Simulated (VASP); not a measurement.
# CsVCo3 in VASP: single point with PBE

Aim: the single point of CsVCo3 with PBE.

Program: VASP 6.6.1. These are calculated values, not measurements. Logs are shortened: lines on timing, memory, paths and dates and some standing lists are left out, and cuts for length are marked.

## Step 1: The cell of the first run

The typed cell holds 10 atoms: a = 6.393 Å, b = 6.393 Å, c = 5.338 Å, α = 90.00°, β = 90.00°, γ = 60.00°.

## Step 2: Single point, PBE

The input, POSCAR:

```
CsVCo3
1.0
    3.1967250000      5.5368890000      0.0000000000
   -3.1967250000      5.5368890000      0.0000000000
    0.0000000000      0.0000000000      5.3377290000
V Cs Co
2 2 6
Direct
    0.0000000000      0.0000000000      0.0000000000
    0.0000000000      0.0000000000      0.5000000000
    0.3333000000      0.3334000000      0.7500000000
    0.6666000000      0.6667000000      0.2500000000
    0.1600000000      0.1600000000      0.2500000000
    0.8400000000      0.3200000000      0.7500000000
    0.6800000000      0.1600000000      0.2500000000
    0.8400000000      0.8400000000      0.7500000000
    0.1600000000      0.6800000000      0.2500000000
    0.3200000000      0.8400000000      0.7500000000
```

The input, INCAR.step1:

```
PREC = Accurate
ENCUT = 520
EDIFF = 1E-6
ISMEAR = -1
SIGMA = 0.1
LREAL = F
LASPH = T
NELM = 120
ALGO = Normal
ISIF = 2
LWAVE = F
LCHARG = T
LMAXMIX = 4
GGA = PE
NBANDS = 60
GGA_COMPAT = F
NEDOS = 2001
LORBIT = 11
KPAR = 4
```

The input, KPOINTS.step1:

```
regular mesh
0
Gamma
  6 6 6
```

The input, INCAR.step2:

```
PREC = Accurate
ENCUT = 520
EDIFF = 1E-6
ISMEAR = -5
SIGMA = 0.1
LREAL = F
LASPH = T
NELM = 120
ALGO = Normal
ISIF = 2
LWAVE = F
LCHARG = F
LMAXMIX = 4
GGA = PE
LORBIT = 11
NEDOS = 1001
ICHARG = 11
GGA_COMPAT = F
KPAR = 4
```

The input, KPOINTS.step2:

```
regular mesh
0
Gamma
  9 9 9
```

Potentials or basis: VASP PAW PBE potentials, release 64 (V_sv, Cs_sv, Co).

The run is started by

```console
$ cat potpaw_PBE.64/V_sv/POTCAR potpaw_PBE.64/Cs_sv/POTCAR potpaw_PBE.64/Co/POTCAR > POTCAR
$ cp INCAR.step1 INCAR
$ cp KPOINTS.step1 KPOINTS
$ mpirun -np 4 vasp_std > vasp.out
$ cp INCAR.step2 INCAR
$ cp KPOINTS.step2 KPOINTS
$ mpirun -np 4 vasp_std > vasp.out
```

OUTCAR:

```text
PREC = Accurate
   ENCUT = 520
   EDIFF = 1E-6
   ISMEAR = -5
   LREAL = F
   LASPH = T
   NELM = 120
   ISIF = 2
   GGA = PE
   LORBIT = 11
   ICHARG = 11

 ion  position               nearest neighbor table
   1  0.000  0.000  0.000-   5 2.22   8 2.22   7 2.22   6 2.22   9 2.22  10 2.22   2 2.67   2 2.67

   2  0.000  0.000  0.500-   5 2.22   8 2.22   7 2.22   6 2.22   9 2.22  10 2.22   1 2.67   1 2.67

   3  0.333  0.333  0.750-
   4  0.667  0.667  0.250-
   5  0.160  0.160  0.250-   1 2.22   2 2.22   7 3.07   9 3.07
   6  0.840  0.320  0.750-   1 2.22   2 2.22   8 3.07  10 3.07
   7  0.680  0.160  0.250-   1 2.22   2 2.22   5 3.07   9 3.07
   8  0.840  0.840  0.750-   1 2.22   2 2.22   6 3.07  10 3.07
   9  0.160  0.680  0.250-   1 2.22   2 2.22   5 3.07   7 3.07
  10  0.320  0.840  0.750-   1 2.22   2 2.22   8 3.07   6 3.07

  LATTYP: Found a hexagonal cell.
 ALAT       =     6.3934490319
 C/A-ratio  =     0.8348747246

  Lattice vectors:

 A1 = (   3.1967250000,  -5.5368890000,   0.0000000000)
 A2 = (   3.1967250000,   5.5368890000,   0.0000000000)
 A3 = (   0.0000000000,   0.0000000000,   5.3377290000)

Analysis of symmetry for initial positions (statically):
=====================================================================
 Subroutine PRICEL returns:
 Original cell was already a primitive cell.

 Routine SETGRP: Setting up the symmetry group for a
 hexagonal supercell.

 Subroutine GETGRP returns: Found  4 space group operations
 (whereof  2 operations were pure point group operations)
 out of a pool of 24 trial point group operations.

The static configuration has the point symmetry C_2 .
 The point group associated with its full space group is C_2v.

Analysis of symmetry for dynamics (positions and initial velocities):
=====================================================================
 Subroutine PRICEL returns:
 Original cell was already a primitive cell.

 Routine SETGRP: Setting up the symmetry group for a
 hexagonal supercell.

 Subroutine GETGRP returns: Found  4 space group operations
 (whereof  2 operations were pure point group operations)
 out of a pool of 24 trial point group operations.

The dynamic configuration has the point symmetry C_2 .
 The point group associated with its full space group is C_2v.

 Subroutine INISYM returns: Found  4 space group operations
 (whereof  2 operations are pure point group operations),
 and found     1 'primitive' translations

----------------------------------------------------------------------------------------

                                     Primitive cell

  volume of cell :     188.9547

  direct lattice vectors                    reciprocal lattice vectors
     3.196725000  5.536889000  0.000000000     0.156410076  0.090303418  0.000000000
    -3.196725000  5.536889000  0.000000000    -0.156410076  0.090303418  0.000000000
     0.000000000  0.000000000  5.337729000     0.000000000  0.000000000  0.187345592

  length of vectors
     6.393449032  6.393449032  5.337729000     0.180606808  0.180606808  0.187345592

  position of ions in fractional coordinates (direct lattice)
     0.000000000  0.000000000  0.000000000
     0.000000000  0.000000000  0.500000000
     0.333300000  0.333400000  0.750000000
     0.666600000  0.666700000  0.250000000
     0.160000000  0.160000000  0.250000000
     0.840000000  0.320000000  0.750000000
     0.680000000  0.160000000  0.250000000
     0.840000000  0.840000000  0.750000000
     0.160000000  0.680000000  0.250000000
     0.320000000  0.840000000  0.750000000

  ion indices of the primitive-cell ions
   primitive index   ion index
                 1           1
                 2           2
                 3           3
                 4           4
                 5           5
                 6           6
                 7           7
                 8           8
                 9           9
                10          10

----------------------------------------------------------------------------------------

 KPOINTS: regular mesh

Automatic generation of k-mesh.
 Grid dimensions read from file:
 generate k-points for:    9    9    9

 Generating k-lattice:

  Cartesian coordinates                     Fractional coordinates (reciprocal lattice)
     0.017378897  0.010033713  0.000000000     0.111111111 -0.000000000  0.000000000
    -0.017378897  0.010033713  0.000000000    -0.000000000  0.111111111  0.000000000
     0.000000000  0.000000000  0.020816177     0.000000000  0.000000000  0.111111111

  Length of vectors
     0.020067423  0.020067423  0.020816177

  Shift w.r.t. Gamma in fractional coordinates (k-lattice)
     0.000000000  0.000000000  0.000000000

 TETIRR: Found   1097 inequivalent tetrahedra from     4374

 Subroutine IBZKPT returns following result:
 ===========================================

 Found    125 irreducible k-points:

 Following reciprocal coordinates:
            Coordinates               Weight
  0.000000  0.000000  0.000000      1.000000
  0.111111  0.000000  0.000000      4.000000
  0.111111  0.111111  0.000000      2.000000
  0.222222  0.000000  0.000000      4.000000
  0.222222  0.222222  0.000000      2.000000
  0.333333  0.000000  0.000000      4.000000
[... 16 lines left out ...]
  0.333333 -0.444444  0.000000      4.000000
 -0.222222  0.333333  0.000000      4.000000
 [... further k-points ...]
   k-points           NKPTS =    125   k-points in BZ     NKDIM =    125   number of bands    NBANDS=     58
   number of dos      NEDOS =   1001   number of ions     NIONS =     10
   total plane-waves  NPLWV =  92160
   dimension x,y,z NGX =    48 NGY =   48 NGZ =   40
   dimension x,y,z NGXF=    96 NGYF=   96 NGZF=   80
   ions per type =               2   2   6
   NGX,Y,Z   is equivalent  to a cutoff of  12.48, 12.48, 12.46 a.u.
   NGXF,Y,Z  is equivalent  to a cutoff of  24.96, 24.96, 24.92 a.u.
 SYSTEM =  unknown system
   PREC   = accura    normal or accurate (medium, high low for compatibility)
   ISTART =      0    job   : 0-new  1-cont  2-samecut
   ICHARG =     11    charge: 1-file 2-atom 10-const
   ISPIN  =      1    spin polarized calculation?
   LNONCOLLINEAR =      F non collinear calculations
   LSORBIT =      F    spin-orbit coupling
   LASPH  =      T    aspherical Exc in radial PAW
   ENCUT  =  520.0 eV  38.22 Ry    6.18 a.u.  11.89 11.89  9.92*2*pi/ulx,y,z
   NELM   =    120;   NELMIN=  2; NELMDL=  0     # of ELM steps
   EDIFF  = 0.1E-05   stopping-criterion for ELM
   LREAL  =      F    real-space projection
   EDIFFG = 0.1E-04   stopping-criterion for IOM
   NSW    =      0    number of steps for IOM
   IBRION =     -1    ionic relax: 0-MD 1-quasi-New 2-CG
   NFREE  =      0    steps in history (QN), initial steepest desc. (CG)
   ISIF   =      2    stress and relaxation
   ISYM   =      2    0-nonsym 1-usesym 2-fastsym
   POTIM  = 0.5000    time-step for ionic-motion
   TEBEG  =    0.0;   TEEND  =   0.0 temperature during run
   PSTRESS=    0.0 pullay stress
   NELECT =      98.0000    total number of electrons
   NUPDOWN=      -1.0000    fix difference up-down
   EMIN   =  10.00;   EMAX   =-10.00  energy-range for DOS
   EFERMI =   0.00;   METHOD = LEGACY
   ISMEAR =    -5;   SIGMA  =   0.10  broadening in eV -4-tet -1-fermi 0-gaus
   EFERMI_NEDOS =   21; number of points for ismear=-14 and -15
   IALGO  =     38    algorithm
   IMIX   =      4    mixing-type and parameters
     AMIX     =   0.40;   BMIX     =  1.00
     AMIX_MAG =   1.60;   BMIX_MAG =  1.00
  volume/ion in A,a.u.               =      18.90       127.51
  Fermi-wavevector in a.u.,A,eV,Ry     =   1.315319  2.485592 23.538939  1.730063
  Thomas-Fermi vector in A             =   2.445510
   LORBIT       =     11    0 simple, 1 ext, 2 COOP (PROOUT), +10 PAW based schemes
   GGA     = PE    functional components
   LHFCALC =     F    Hartree Fock is set to
   AEXX    =    0.0000 exact exchange contribution
   IVDW    =     0    specifies the selected vdW correction
   LEPSILON=     F    determine dielectric tensor
   LRPA    =     F    only Hartree local field effects (RPA)
 non-spin polarized calculation
 Fermi weights with tetrahedron method with Bloechl corrections
  energy-cutoff  :      520.00
  volume of cell :      188.95
 maximum number of plane-waves:      5127

 number of electron      97.9999976 magnetization

 Free energy of the ion-electron system (eV)
  ---------------------------------------------------
  ext. energy  EPLUGINS =         0.00000000
  ---------------------------------------------------
  free energy    TOTEN  =       -49.71606281 eV

  energy without entropy =      -49.71606281  energy(sigma->0) =      -49.71606281

 E-fermi :   5.5654     XC(G=0): -10.8444

 val. band max:        5.6264690853   @ k =   0.0000   0.0000   0.2222
 cond. band min:       5.5411353696   @ k =  -0.4444   0.1111   0.2222
 fundamental gap:     -0.0853337156
 Fermi energy:         5.5654246618

 k-point     1 :       0.0000    0.0000    0.0000
  band No.  band energies     occupation
      1     -58.4179      2.00000
      2     -58.3554      2.00000
      3     -32.6028      2.00000
      4     -32.3010      2.00000
      5     -32.3010      2.00000
      6     -32.2491      2.00000
[... 1453 lines left out ...]
     57       7.2959      0.00000
     58       7.3234      0.00000

 [... further k-points ...]

------------------------ aborting loop because EDIFF is reached ----------------------------------------

  FORCE on cell =-STRESS in cart. coord.  units (eV):
  Direction    XX          YY          ZZ          XY          YZ          ZX
  --------------------------------------------------------------------------------------
  -------------------------------------------------------------------------------------
  Total       14.9527293     14.9637123     15.6571261      0.0000000      0.0000000      0.0000000
  in kB      126.7866254    126.8797523    132.7593205      0.0000000      0.0000000      0.0000000
  external PRESSURE =     128.8085661 kB  Pullay stress =       0.0000000 kB

 VOLUME and BASIS-vectors are now :
 -----------------------------------------------------------------------------
  energy-cutoff  :      520.00
  volume of cell :      188.95
      direct lattice vectors                 reciprocal lattice vectors
     3.196725000  5.536889000  0.000000000     0.156410076  0.090303418  0.000000000
    -3.196725000  5.536889000  0.000000000    -0.156410076  0.090303418  0.000000000
     0.000000000  0.000000000  5.337729000     0.000000000  0.000000000  0.187345592

 POSITION                                       TOTAL-FORCE (eV/Angst)
 -----------------------------------------------------------------------------------
      0.00000      0.00000      0.00000        -0.000226      0.000000      0.000000
      0.00000      0.00000      2.66886        -0.000226      0.000000      0.000000
     -0.00032      3.69144      4.00330         0.001081     -0.000925      0.000000
     -0.00032      7.38233      1.33443         0.001081      0.000925     -0.000000
      0.00000      1.77180      1.33443        -0.000580      0.518495      0.000000
      1.66230      6.42279      4.00330        -0.448043      0.259625      0.000000
      1.66230      4.65099      1.33443        -0.448043     -0.259625      0.000000
      0.00000      9.30197      4.00330        -0.000580     -0.518495     -0.000000
     -1.66230      4.65099      1.33443         0.447768     -0.260143     -0.000000
     -1.66230      6.42279      4.00330         0.447768      0.260143      0.000000
 -----------------------------------------------------------------------------------
    total drift:                                0.000234      0.000000     -0.000000

  FREE ENERGIE OF THE ION-ELECTRON SYSTEM (eV)
  ---------------------------------------------------
  free  energy   TOTEN  =       -49.7160628068 eV

  energy  without entropy=      -49.7160628068  energy(sigma->0) =      -49.71606281

 total charge

# of ion       s       p       d       tot
------------------------------------------
    1        2.427   6.293   3.217  11.938
    2        2.427   6.293   3.217  11.938
    3        1.863   4.565   0.160   6.588
    4        1.863   4.565   0.160   6.588
    5        0.444   0.220   7.515   8.179
    6        0.444   0.220   7.515   8.179
    7        0.444   0.220   7.515   8.179
    8        0.444   0.220   7.515   8.179
    9        0.444   0.220   7.515   8.179
   10        0.444   0.220   7.515   8.179
--------------------------------------------------
tot         11.245  23.036  51.847  86.128
```

Wall time 8 min (4 MPI ranks of Intel Xeon Platinum 8259CL at 2.50GHz (Skylake/Cascade Lake), shared host); peak memory 1.1 GiB.

Results:

```yaml
Valence_electrons_inside_the_program's_atomic_spheres: V 11.94; Cs 6.59; Co 8.18
```

Levels at points of the mesh, in eV from the Fermi level:
| k point | band 47 | band 48 | band 49 | band 50 | band 51 | band 52 |
| --- | --- | --- | --- | --- | --- | --- |
| (0.00, 0.00, 0.00) | -0.11 | 0.00 | 0.07 | 0.07 | 0.16 | 0.86 |

Caveat: spin-orbit coupling is left out, which moves the levels of the heavy elements; the run has no spin polarisation.
